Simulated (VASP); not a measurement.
A run of VASP 6.6.1 is set up as follows.

File INCAR:

```
ALGO = Normal
EDIFF = 1E-6
ENCUT = 750
GGA = PS
GGA_COMPAT = False
ISIF = 2
ISMEAR = -1
LASPH = True
LCHARG = False
LREAL = False
LWAVE = False
NBANDS = 12
NELM = 120
PREC = Accurate
SIGMA = 0.05
```

The input KPOINTS:

```
k-points
0
Gamma
  8 8 8
```

The input POSCAR:

```
LiBr
1.0
    0.0000000000      2.8045980100      2.8045980100
    2.8045980100      0.0000000000      2.8045980100
    2.8045980100      2.8045980100      0.0000000000
Br Li
1 1
Direct
    0.5000000000      0.5000000000      0.5000000000
    0.0000000000      0.0000000000      0.0000000000
```

Potentials or basis: VASP PAW PBE potentials, release 64 (Br, Li_sv).

The run is started by

```sh
$ cat potpaw_PBE.64/Br/POTCAR potpaw_PBE.64/Li_sv/POTCAR > POTCAR
$ mpirun -np 1 vasp_std > vasp.out
```

Task: Estimate the pressure.

Result: -2.5 GPa.

Task: Predict the band gap on the k mesh.

Result: 4.53 eV, direct.

Caveat: the PAW data sets were made with another functional, which shifts forces and pressure a little.

The PBEsol single point behind this (2 atoms in its input) took 12 s of wall time on one MPI rank of Intel Xeon Platinum 8559C (Emerald Rapids). The host was shared with other jobs, which can slow a run.
